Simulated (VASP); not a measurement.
# CdS (P6_3mc) in VASP: G0W0 quasiparticle levels with PBE

Aim: the G0W0 quasiparticle levels of CdS with PBE.

All numbers are computed with VASP 6.6.1; they aren't measurements. Logs are shortened: lines on timing, memory, paths and dates and some standing lists are left out, and cuts for length are marked.

## (1) The cell of the first run

Symmetry: P6_3mc, No. 186, hexagonal system. The conventional cell has a = 4.165 Å, b = 4.165 Å, c = 6.766 Å, α = 90.00°, β = 90.00°, γ = 120.00°. Cd (site symmetry 3m) has 4 S at 2.54 to 2.55 Å within 3.4 Å. S (site symmetry 3m) has 4 Cd at 2.54 to 2.55 Å within 3.4 Å.

## (2) G0W0 quasiparticle levels, PBE

POSCAR reads:

```
CdS
1.0
    4.1646212322      0.0000000000      0.0000000000
   -2.0823106161      3.6066677843      0.0000000000
    0.0000000000      0.0000000000      6.7659754265
Cd S
2 2
Direct
    0.3333333333      0.6666666667     -0.0009650882
    0.6666666667      0.3333333333      0.4990349118
    0.3333333333      0.6666666667      0.3759650882
    0.6666666667      0.3333333333      0.8759650882
```

INCAR.step1 reads:

```
PREC = Accurate
ENCUT = 500
EDIFF = 1E-8
ISMEAR = 0
SIGMA = 0.01
LREAL = False
LASPH = True
NELM = 80
ALGO = Normal
LWAVE = True
LCHARG = False
GGA = PE
```

INCAR.step2 reads:

```
PREC = Accurate
ENCUT = 500
EDIFF = 1E-8
ISMEAR = 0
SIGMA = 0.01
LREAL = False
LASPH = True
NELM = 1
ALGO = Exact
LWAVE = True
LCHARG = False
GGA = PE
NBANDS = 183
LOPTICS = True
ISTART = 1
```

INCAR.step3 reads:

```
PREC = Accurate
ENCUT = 500
EDIFF = 1E-8
ISMEAR = 0
SIGMA = 0.01
LREAL = False
LASPH = True
ALGO = EVGW0
LWAVE = False
LCHARG = False
GGA = PE
NELMGW = 1
NBANDS = 183
ENCUTGW = 80.0
NOMEGA = 96
PRECFOCK = Fast
ISTART = 1
NBANDSGW = 26
OMEGAMAX = 20
```

KPOINTS reads:

```
Automatic mesh
0
Gamma
  6 6 2
```

Potentials or basis: VASP PAW PBE potentials, release 64 (Cd_GW, S_GW).

Command:

```bash
> cat potpaw_PBE.64/Cd_GW/POTCAR potpaw_PBE.64/S_GW/POTCAR > POTCAR
> cp INCAR.step1 INCAR
> mpirun -np 1 vasp_std > vasp.out
> cp INCAR.step2 INCAR
> mpirun -np 1 vasp_std > vasp.out
> cp INCAR.step3 INCAR
> mpirun -np 1 vasp_std > vasp.out
```

OUTCAR:

```text
PREC = Accurate
   ENCUT = 500
   EDIFF = 1E-8
   ISMEAR = 0
   LREAL = False
   LASPH = True
   GGA = PE
   NELMGW = 1
   ENCUTGW = 80.0
   PRECFOCK = Fast
   ISTART = 1

 ion  position               nearest neighbor table
   1  0.333  0.667  0.999-   4 2.54   4 2.54   4 2.54   3 2.55
   2  0.667  0.333  0.499-   3 2.54   3 2.54   3 2.54   4 2.55
   3  0.333  0.667  0.376-   2 2.54   2 2.54   2 2.54   1 2.55
   4  0.667  0.333  0.876-   1 2.54   1 2.54   1 2.54   2 2.55

  LATTYP: Found a hexagonal cell.
 ALAT       =     4.1646212322
 C/A-ratio  =     1.6246316410

  Lattice vectors:

 A1 = (   4.1646212322,   0.0000000000,   0.0000000000)
 A2 = (  -2.0823106161,   3.6066677843,   0.0000000000)
 A3 = (   0.0000000000,   0.0000000000,   6.7659754265)

Analysis of symmetry for initial positions (statically):
=====================================================================
 Subroutine PRICEL returns:
 Original cell was already a primitive cell.

 Routine SETGRP: Setting up the symmetry group for a
 hexagonal supercell.

 Subroutine GETGRP returns: Found 12 space group operations
 (whereof  6 operations were pure point group operations)
 out of a pool of 24 trial point group operations.

The static configuration has the point symmetry C_3v.
 The point group associated with its full space group is C_6v.

Analysis of symmetry for dynamics (positions and initial velocities):
=====================================================================
 Subroutine PRICEL returns:
 Original cell was already a primitive cell.

 Routine SETGRP: Setting up the symmetry group for a
 hexagonal supercell.

 Subroutine GETGRP returns: Found 12 space group operations
 (whereof  6 operations were pure point group operations)
 out of a pool of 24 trial point group operations.

The dynamic configuration has the point symmetry C_3v.
 The point group associated with its full space group is C_6v.

 Subroutine INISYM returns: Found 12 space group operations
 (whereof  6 operations are pure point group operations),
 and found     1 'primitive' translations

----------------------------------------------------------------------------------------

                                     Primitive cell

  volume of cell :     101.6277

[... 49 lines left out ...]
  0.000000  0.000000  0.000000      1.000000
  0.166667 -0.000000  0.000000      6.000000
  0.333333  0.000000  0.000000      6.000000
  0.500000  0.000000  0.000000      3.000000
  0.166667  0.166667  0.000000      6.000000
  0.333333  0.166667  0.000000     12.000000
  0.333333  0.333333  0.000000      2.000000
  0.000000  0.000000  0.500000      1.000000
  0.166667 -0.000000  0.500000      6.000000
  0.333333  0.000000  0.500000      6.000000
  0.500000  0.000000  0.500000      3.000000
  0.166667  0.166667  0.500000      6.000000
  0.333333  0.166667  0.500000     12.000000
  0.333333  0.333333  0.500000      2.000000
   k-points           NKPTS =     14   k-points in BZ     NKDIM =     72   number of bands    NBANDS=    183
   number of dos      NEDOS =    301   number of ions     NIONS =      4
   total plane-waves  NPLWV =  45000
   dimension x,y,z NGX =    30 NGY =   30 NGZ =   50
   dimension x,y,z NGXF=    60 NGYF=   60 NGZF=  100
   ions per type =               2   2
   NGX,Y,Z   is equivalent  to a cutoff of  11.98, 11.98, 12.29 a.u.
   NGXF,Y,Z  is equivalent  to a cutoff of  23.95, 23.95, 24.57 a.u.
 SYSTEM =  unknown system
   PREC   = accura    normal or accurate (medium, high low for compatibility)
   ISTART =      1    job   : 0-new  1-cont  2-samecut
   ICHARG =      0    charge: 1-file 2-atom 10-const
   ISPIN  =      1    spin polarized calculation?
   LNONCOLLINEAR =      F non collinear calculations
   LSORBIT =      F    spin-orbit coupling
   LASPH  =      T    aspherical Exc in radial PAW
   ENCUT  =  500.0 eV  36.75 Ry    6.06 a.u.   7.59  7.59 12.34*2*pi/ulx,y,z
   NELM   =     60;   NELMIN=  2; NELMDL=  0     # of ELM steps
   EDIFF  = 0.1E-07   stopping-criterion for ELM
   LREAL  =      F    real-space projection
   EDIFFG = 0.1E-06   stopping-criterion for IOM
   NSW    =      0    number of steps for IOM
   IBRION =     -1    ionic relax: 0-MD 1-quasi-New 2-CG
   NFREE  =      0    steps in history (QN), initial steepest desc. (CG)
   ISIF   =      0    stress and relaxation
   ISYM   =      3    0-nonsym 1-usesym 2-fastsym
   POTIM  = 0.5000    time-step for ionic-motion
   TEBEG  =    0.0;   TEEND  =   0.0 temperature during run
   PSTRESS=    0.0 pullay stress
   NELECT =      36.0000    total number of electrons
   NUPDOWN=      -1.0000    fix difference up-down
   EMIN   =  10.00;   EMAX   =-10.00  energy-range for DOS
   EFERMI =   0.00;   METHOD = LEGACY
   ISMEAR =     0;   SIGMA  =   0.01  broadening in eV -4-tet -1-fermi 0-gaus
   EFERMI_NEDOS =   21; number of points for ismear=-14 and -15
   IALGO  =     38    algorithm
   IMIX   =      4    mixing-type and parameters
     AMIX     =   0.40;   BMIX     =  1.00
     AMIX_MAG =   1.60;   BMIX_MAG =  1.00
  volume/ion in A,a.u.               =      25.41       171.45
  Fermi-wavevector in a.u.,A,eV,Ry     =   1.158346  2.188957 18.255828  1.341765
  Thomas-Fermi vector in A             =   2.294949
   LORBIT       =      0    0 simple, 1 ext, 2 COOP (PROOUT), +10 PAW based schemes
   GGA     = PE    functional components
   LHFCALC =     T    Hartree Fock is set to
   PRECFOCK=fast      Normal, Fast or Accurate (Low or Medium for compatibility)
   ENCUT4O =  -1.0   cutoff for four orbital integrals eV
   NKREDX  =     1    reduce k-point grid by
   NKREDY  =     1    reduce k-point grid by
   NKREDZ  =     1    reduce k-point grid by
   AEXX    =    1.0000 exact exchange contribution
   HFSCREEN=    0.0000 screening length (either q_TF or 0.3 A-1)
   HFSCREENC=   0.0000 screening length for correlation (either q_TF or 0.3 A-1)
   ENCUTFOCK=  -1.0 apply spherical cutoff to Coloumb kernel
   IVDW    =     0    specifies the selected vdW correction
   LEPSILON=     F    determine dielectric tensor
   LRPA    =     F    only Hartree local field effects (RPA)
   LRPAFORCE           =     F    calculate RPA forces
   ENCUTGW             =  80.0    cutoff for response function in eV
   ENCUTGWSOFT         =  64.0    soft cutoff for Coulomb kernel in GW response function in eV
   ENCUTLF             =  -1.0    cutoff for local field effects
   NELMGW              =     1    number of iterations in solving QP/BSE equation
   NELMHF              =     1    number of iterations in the inner HF iteration
   NKREDLFX            =     1    NKREDLFY  =   1   NKREDLFZ  =   1
 non-spin polarized calculation
 Gauss-broadening in eV      SIGMA  =   0.01
  energy-cutoff  :      500.00
  volume of cell :      101.63
 maximum number of plane-waves:      2610
  NGX = 18; NGY = 18; NGZ = 30
   NGX = 15   NGY = 15   NGZ = 25
 maximum number of plane-waves:       183
 NGX is ok and might be reduce to    14

 QP shifts <psi_nk| G(iteration)W_0 |psi_nk>: iteration 1
 for sc-GW calculations column KS-energies equals QP-energies in previous step
 and V_xc(KS)=  KS-energies - (<T + V_ion + V_H > + <T+V_H+V_ion>^1  + <V_x>^1)

 k-point   1 :       0.0000    0.0000    0.0000
  band No.  KS-energies  QP-energies   sigma(KS)   V_xc(KS)     V^pw_x(r,r')   Z            occupation Imag(sigma)

      1      -9.8106      -9.9948     -13.2927     -12.9955     -20.8910       0.6197       2.0000       1.0401
      2      -9.3983      -9.6297     -13.9266     -13.5637     -21.3730       0.6374       2.0000       0.9845
      3      -5.2049      -6.9869     -17.7381     -15.1923     -22.9429       0.7000       2.0000       0.3434
      4      -5.2006      -6.9894     -17.7380     -15.1968     -22.9373       0.7039       2.0000       0.3360
      5      -5.2006      -6.9894     -17.7380     -15.1968     -22.9373       0.7039       2.0000       0.3360
      6      -5.1211      -6.9369     -17.8218     -15.2574     -22.9939       0.7080       2.0000       0.3318
[... 408 lines left out ...]
     25      11.6862      12.0221      -8.5191      -8.9617      -4.0850       0.7587       0.0000      -0.1604
     26      11.6862      12.0221      -8.5191      -8.9617      -4.0850       0.7587       0.0000      -0.1604
```

OUTCAR.step2:

```text
PREC = Accurate
   ENCUT = 500
   EDIFF = 1E-8
   ISMEAR = 0
   LREAL = False
[... 1015 lines left out ...]
     0.00000     7.82789     7.82789     7.96944     0.00000    -0.00000     0.00000
     1.04987    11.21771    11.21771    11.35454     0.00000    -0.00000     0.00000
     2.09975     6.88505     6.88505     7.75525     0.00000    -0.00000     0.00000
     3.14962     6.77691     6.77691     5.09986     0.00000    -0.00000     0.00000
     4.19949     6.90464     6.90464     6.49426    -0.00000     0.00000    -0.00000
     5.24937     2.33885     2.33885    -1.23205     0.00000    -0.00000    -0.00000
[... 92 lines left out ...]
   102.88761     0.93783     0.93783     0.93785     0.00000     0.00000    -0.00000
   103.93749     0.93938     0.93938     0.93939     0.00000     0.00000    -0.00000
```

Run time: 40 min. Hardware: 1 thread of AMD EPYC 7R13 (Zen 3), shared host; peak memory 2.1 GiB.

What came out:

```yaml
Quasiparticle_gap: 1.94 eV
Least_direct_quasiparticle_gap: 1.94 eV
Band_gap_of_the_starting_levels_on_the_mesh: 1.17 eV
Least_direct_gap_of_the_starting_levels_on_the_mesh: 1.17 eV
```

Caveat: the k points lie up to 0.46 Å⁻¹ apart; bands, screening cutoff and mesh are small and nothing is extrapolated, so the quasiparticle values aren't converged.
